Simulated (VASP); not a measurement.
# MgZr2N4 (P3m1) in VASP: single point with PBE

Aim: the single point of MgZr2N4 with PBE.

Program: VASP 6.6.1. These are calculated values, not measurements. Logs are shortened: lines on timing, memory, paths and dates and some standing lists are left out, and cuts for length are marked.

## (1) The cell of the first run

The structure is trigonal, space group P3m1 (No. 156). Conventional cell: a = 3.305 Å, b = 3.305 Å, c = 11.033 Å, α = 90.00°, β = 90.00°, γ = 120.00°. Mg (site symmetry 3m) has 6 N at 2.18 to 2.30 Å and 1 Zr at 2.80 Å within 2.9 Å. Zr (site symmetry 3m) has 6 N at 2.08 to 2.45 Å within 2.8 Å. Within 2.9 Å of Zr (site symmetry 3m) lie 6 N at 2.07 to 2.44 Å and 1 Mg at 2.80 Å. N (site symmetry 3m) has 3 Mg at 2.18 Å and 2 N at 2.34 to 2.36 Å and 3 Zr at 2.45 Å within 2.9 Å. N (site symmetry 3m) has 3 Mg at 2.30 Å and 2 N at 2.33 to 2.34 Å and 3 Zr at 2.44 Å within 3.0 Å. N (site symmetry 3m) has 3 Zr at 2.07 Å and 1 N at 2.33 Å within 2.7 Å. Within 2.8 Å of N (site symmetry 3m) lie 3 Zr at 2.08 Å and 1 N at 2.36 Å.

The cell was generated, and may not be a known phase.

## (2) Single point, PBE

Contents of INCAR:

```
PREC = Accurate
ENCUT = 600
EDIFF = 1E-6
ISMEAR = 0
SIGMA = 0.2
LREAL = F
LASPH = T
NELM = 120
ALGO = Normal
ISIF = 2
LWAVE = F
LCHARG = T
GGA = PE
LELF = T
LVHAR = T
NBANDS = 32
GGA_COMPAT = F
```

Contents of KPOINTS:

```
Automatic mesh
0
Gamma
  6 6 2
```

Contents of POSCAR:

```
MgZr2N4
1.0
    3.3046782854      0.0000000033      0.0000000000
   -1.6523391455      2.8619353449      0.0000000000
    0.0000000000      0.0000000000     11.0332893320
Mg Zr N
1 2 4
Direct
    0.0000000000      0.0000000000      0.0080514587
    0.3333333333      0.6666666667      0.2425810193
    0.0000000000      0.0000000000      0.7538773673
    0.6666666667      0.3333333333      0.1038015790
    0.6666666667      0.3333333333      0.8921167510
    0.6666666667      0.3333333333      0.6809082988
    0.6666666667      0.3333333333      0.3177625160
```

Potentials or basis: VASP PAW PBE potentials, release 64 (Mg, Zr_sv, N).

On the command line:

```
$ cat potpaw_PBE.64/Mg/POTCAR potpaw_PBE.64/Zr_sv/POTCAR potpaw_PBE.64/N/POTCAR > POTCAR
$ mpirun -np 1 vasp_std > vasp.out
```

OUTCAR:

```text
PREC = Accurate
   ENCUT = 600
   EDIFF = 1E-6
   ISMEAR = 0
   LREAL = F
   LASPH = T
   NELM = 120
   ISIF = 2
   GGA = PE

 ion  position               nearest neighbor table
   1  0.000  0.000  0.008-   4 2.18   4 2.18   4 2.18   5 2.30   5 2.30   5 2.30   3 2.80   2 3.21
                             2 3.21   2 3.21
   2  0.333  0.667  0.243-   7 2.08   7 2.08   7 2.08   4 2.45   4 2.45   4 2.45   1 3.21   1 3.21
                             1 3.21
   3  0.000  0.000  0.754-   6 2.07   6 2.07   6 2.07   5 2.44   5 2.44   5 2.44   1 2.80
   4  0.667  0.333  0.104-   1 2.18   1 2.18   1 2.18   2 2.45   2 2.45   2 2.45
   5  0.667  0.333  0.892-   1 2.30   1 2.30   1 2.30   3 2.44   3 2.44   3 2.44
   6  0.667  0.333  0.681-   3 2.07   3 2.07   3 2.07
   7  0.667  0.333  0.318-   2 2.08   2 2.08   2 2.08

  LATTYP: Found a hexagonal cell.
 ALAT       =     3.3046782854
 C/A-ratio  =     3.3386878780

  Lattice vectors:

 A1 = (   3.3046782854,   0.0000000033,   0.0000000000)
 A2 = (  -1.6523391455,   2.8619353449,   0.0000000000)
 A3 = (   0.0000000000,   0.0000000000,  11.0332893320)

Analysis of symmetry for initial positions (statically):
=====================================================================
 Subroutine PRICEL returns:
 Original cell was already a primitive cell.

 Routine SETGRP: Setting up the symmetry group for a
 hexagonal supercell.

 Subroutine GETGRP returns: Found  6 space group operations
 (whereof  6 operations were pure point group operations)
 out of a pool of 24 trial point group operations.

The static configuration has the point symmetry C_3v.

Analysis of symmetry for dynamics (positions and initial velocities):
=====================================================================
 Subroutine PRICEL returns:
 Original cell was already a primitive cell.

 Routine SETGRP: Setting up the symmetry group for a
 hexagonal supercell.

 Subroutine GETGRP returns: Found  6 space group operations
 (whereof  6 operations were pure point group operations)
 out of a pool of 24 trial point group operations.

The dynamic configuration has the point symmetry C_3v.

 Subroutine INISYM returns: Found  6 space group operations
 (whereof  6 operations are pure point group operations),
 and found     1 'primitive' translations

----------------------------------------------------------------------------------------

                                     Primitive cell

  volume of cell :     104.3504

  direct lattice vectors                    reciprocal lattice vectors
     3.304678285  0.000000003  0.000000000     0.302601316  0.174706952  0.000000000
    -1.652339146  2.861935345  0.000000000    -0.000000000  0.349413903  0.000000000
     0.000000000  0.000000000 11.033289332     0.000000000  0.000000000  0.090634803

  length of vectors
     3.304678285  3.304678285 11.033289332     0.349413903  0.349413903  0.090634803

  position of ions in fractional coordinates (direct lattice)
     0.000000000  0.000000000  0.008051459
     0.333333333  0.666666667  0.242581019
     0.000000000  0.000000000  0.753877367
     0.666666667  0.333333333  0.103801579
     0.666666667  0.333333333  0.892116751
     0.666666667  0.333333333  0.680908299
     0.666666667  0.333333333  0.317762516

  ion indices of the primitive-cell ions
   primitive index   ion index
                 1           1
                 2           2
                 3           3
                 4           4
                 5           5
                 6           6
                 7           7

----------------------------------------------------------------------------------------

 KPOINTS: Automatic mesh

Automatic generation of k-mesh.
 Grid dimensions read from file:
 generate k-points for:    6    6    2

 Generating k-lattice:

  Cartesian coordinates                     Fractional coordinates (reciprocal lattice)
     0.050433553  0.029117825  0.000000000     0.166666667  0.000000000  0.000000000
    -0.000000000  0.058235651  0.000000000     0.000000000  0.166666667  0.000000000
     0.000000000  0.000000000  0.045317401     0.000000000  0.000000000  0.500000000

  Length of vectors
     0.058235651  0.058235651  0.045317401

  Shift w.r.t. Gamma in fractional coordinates (k-lattice)
     0.000000000  0.000000000  0.000000000

 Subroutine IBZKPT returns following result:
 ===========================================

 Found     14 irreducible k-points:

 Following reciprocal coordinates:
            Coordinates               Weight
  0.000000  0.000000  0.000000      1.000000
  0.166667 -0.000000  0.000000      6.000000
  0.333333  0.000000  0.000000      6.000000
  0.500000  0.000000  0.000000      3.000000
  0.166667  0.166667  0.000000      6.000000
  0.333333  0.166667  0.000000     12.000000
  0.333333  0.333333  0.000000      2.000000
  0.000000  0.000000  0.500000      1.000000
  0.166667 -0.000000  0.500000      6.000000
  0.333333  0.000000  0.500000      6.000000
  0.500000  0.000000  0.500000      3.000000
  0.166667  0.166667  0.500000      6.000000
  0.333333  0.166667  0.500000     12.000000
  0.333333  0.333333  0.500000      2.000000
   k-points           NKPTS =     14   k-points in BZ     NKDIM =     14   number of bands    NBANDS=     32
   number of dos      NEDOS =    301   number of ions     NIONS =      7
   total plane-waves  NPLWV =  70560
   dimension x,y,z NGX =    28 NGY =   28 NGZ =   90
   dimension x,y,z NGXF=    56 NGYF=   56 NGZF=  180
   ions per type =               1   2   4
   NGX,Y,Z   is equivalent  to a cutoff of  14.09, 14.09, 13.56 a.u.
   NGXF,Y,Z  is equivalent  to a cutoff of  28.17, 28.17, 27.12 a.u.
 SYSTEM =  unknown system
   PREC   = accura    normal or accurate (medium, high low for compatibility)
   ISTART =      0    job   : 0-new  1-cont  2-samecut
   ICHARG =      2    charge: 1-file 2-atom 10-const
   ISPIN  =      1    spin polarized calculation?
   LNONCOLLINEAR =      F non collinear calculations
   LSORBIT =      F    spin-orbit coupling
   LASPH  =      T    aspherical Exc in radial PAW
   ENCUT  =  600.0 eV  44.10 Ry    6.64 a.u.   6.60  6.60 22.04*2*pi/ulx,y,z
   NELM   =    120;   NELMIN=  2; NELMDL= -5     # of ELM steps
   EDIFF  = 0.1E-05   stopping-criterion for ELM
   LREAL  =      F    real-space projection
   EDIFFG = 0.1E-04   stopping-criterion for IOM
   NSW    =      0    number of steps for IOM
   IBRION =     -1    ionic relax: 0-MD 1-quasi-New 2-CG
   NFREE  =      0    steps in history (QN), initial steepest desc. (CG)
   ISIF   =      2    stress and relaxation
   ISYM   =      2    0-nonsym 1-usesym 2-fastsym
   POTIM  = 0.5000    time-step for ionic-motion
   TEBEG  =    0.0;   TEEND  =   0.0 temperature during run
   PSTRESS=    0.0 pullay stress
   NELECT =      46.0000    total number of electrons
   NUPDOWN=      -1.0000    fix difference up-down
   EMIN   =  10.00;   EMAX   =-10.00  energy-range for DOS
   EFERMI =   0.00;   METHOD = LEGACY
   ISMEAR =     0;   SIGMA  =   0.20  broadening in eV -4-tet -1-fermi 0-gaus
   EFERMI_NEDOS =   21; number of points for ismear=-14 and -15
   IALGO  =     38    algorithm
   IMIX   =      4    mixing-type and parameters
     AMIX     =   0.40;   BMIX     =  1.00
     AMIX_MAG =   1.60;   BMIX_MAG =  1.00
  volume/ion in A,a.u.               =      14.91       100.60
  Fermi-wavevector in a.u.,A,eV,Ry     =   1.245937  2.354480 21.121129  1.552359
  Thomas-Fermi vector in A             =   2.380137
   LORBIT       =      0    0 simple, 1 ext, 2 COOP (PROOUT), +10 PAW based schemes
   GGA     = PE    functional components
   LHFCALC =     F    Hartree Fock is set to
   AEXX    =    0.0000 exact exchange contribution
   IVDW    =     0    specifies the selected vdW correction
   LEPSILON=     F    determine dielectric tensor
   LRPA    =     F    only Hartree local field effects (RPA)
 non-spin polarized calculation
 Gauss-broadening in eV      SIGMA  =   0.20
  energy-cutoff  :      600.00
  volume of cell :      104.35
 maximum number of plane-waves:      3537
 NGX is ok and might be reduce to    28

 number of electron      46.0000002 magnetization

 Free energy of the ion-electron system (eV)
  ---------------------------------------------------
  ext. energy  EPLUGINS =         0.00000000
  ---------------------------------------------------
  free energy    TOTEN  =       -56.60258311 eV

  energy without entropy =      -56.60237334  energy(sigma->0) =      -56.60247823

 E-fermi :   4.9623     XC(G=0):  -9.8117

 val. band max:        4.5867918910   @ k =   0.3333   0.3333   0.5000
 cond. band min:       5.3955977412   @ k =   0.5000   0.0000   0.5000
 fundamental gap:      0.8088058502
 Fermi energy:         4.9622737621

 k-point     1 :       0.0000    0.0000    0.0000
  band No.  band energies     occupation
      1     -43.7382      2.00000
      2     -43.6440      2.00000
      3     -21.9233      2.00000
      4     -21.8534      2.00000
      5     -21.5471      2.00000
      6     -21.5471      2.00000
[... 24 lines left out ...]
     31       8.9158      0.00000
     32       9.1791      0.00000

 k-point     2 :       0.1667   -0.0000    0.0000
  band No.  band energies     occupation
      1     -43.7181      2.00000
      2     -43.6237      2.00000
      3     -21.8914      2.00000
      4     -21.8228      2.00000
      5     -21.7611      2.00000
      6     -21.6725      2.00000
[... 24 lines left out ...]
     31       9.4285      0.00000
     32      10.0225      0.00000
[... 383 lines left out ...]
     31      10.0630      0.00000
     32      10.1743      0.00000

 k-point    14 :       0.3333    0.3333    0.5000
  band No.  band energies     occupation
      1     -43.6471      2.00000
      2     -43.5521      2.00000
      3     -22.2435      2.00000
      4     -22.1696      2.00000
      5     -22.0008      2.00000
      6     -21.9092      2.00000
[... 24 lines left out ...]
     31      10.5984      0.00000
     32      10.8488      0.00000

------------------------ aborting loop because EDIFF is reached ----------------------------------------

  FORCE on cell =-STRESS in cart. coord.  units (eV):
  Direction    XX          YY          ZZ          XY          YZ          ZX
  --------------------------------------------------------------------------------------
  -------------------------------------------------------------------------------------
  Total       -0.0471866     -0.0471866      0.1492285     -0.0000000      0.0000000     -0.0000000
  in kB       -0.7244949     -0.7244949      2.2912289     -0.0000000      0.0000000     -0.0000000
  external PRESSURE =       0.2807464 kB  Pullay stress =       0.0000000 kB

 VOLUME and BASIS-vectors are now :
 -----------------------------------------------------------------------------
  energy-cutoff  :      600.00
  volume of cell :      104.35
      direct lattice vectors                 reciprocal lattice vectors
     3.304678285  0.000000003  0.000000000     0.302601316  0.174706952  0.000000000
    -1.652339146  2.861935345  0.000000000    -0.000000000  0.349413903  0.000000000
     0.000000000  0.000000000 11.033289332     0.000000000  0.000000000  0.090634803

 POSITION                                       TOTAL-FORCE (eV/Angst)
 -----------------------------------------------------------------------------------
      0.00000      0.00000      0.08883         0.000000     -0.000000     -0.054050
     -0.00000      1.90796      2.67647        -0.000000      0.000000     -0.002940
      0.00000      0.00000      8.31775         0.000000     -0.000000      0.041083
      1.65234      0.95398      1.14527         0.000000     -0.000000     -0.026421
      1.65234      0.95398      9.84298         0.000000     -0.000000      0.019891
      1.65234      0.95398      7.51266         0.000000     -0.000000     -0.040203
      1.65234      0.95398      3.50597         0.000000     -0.000000      0.062640
 -----------------------------------------------------------------------------------
    total drift:                                0.000000     -0.000000      0.000398

  FREE ENERGIE OF THE ION-ELECTRON SYSTEM (eV)
  ---------------------------------------------------
  free  energy   TOTEN  =       -56.6025831134 eV

  energy  without entropy=      -56.6023733441  energy(sigma->0) =      -56.60247823
```

It took 64 s on 1 thread of Intel Xeon 8481C, shared host; peak memory 0.28 GiB.

What came out:

```yaml
Free_energy: -56.6026 eV
Pressure: 0.0 GPa
Largest_force: 0.063 eV/Å
Band_gap_on_the_k_mesh: 0.81 eV (least direct gap 1.24 eV)
```

Forces in eV/Å, atoms in the order of the input:
```
Mg   0.000  0.000 -0.054
Zr   0.000  0.000 -0.003
Zr   0.000  0.000  0.041
N    0.000  0.000 -0.026
N    0.000  0.000  0.020
N    0.000  0.000 -0.040
N    0.000  0.000  0.063
```

A k mesh can miss the band edges.
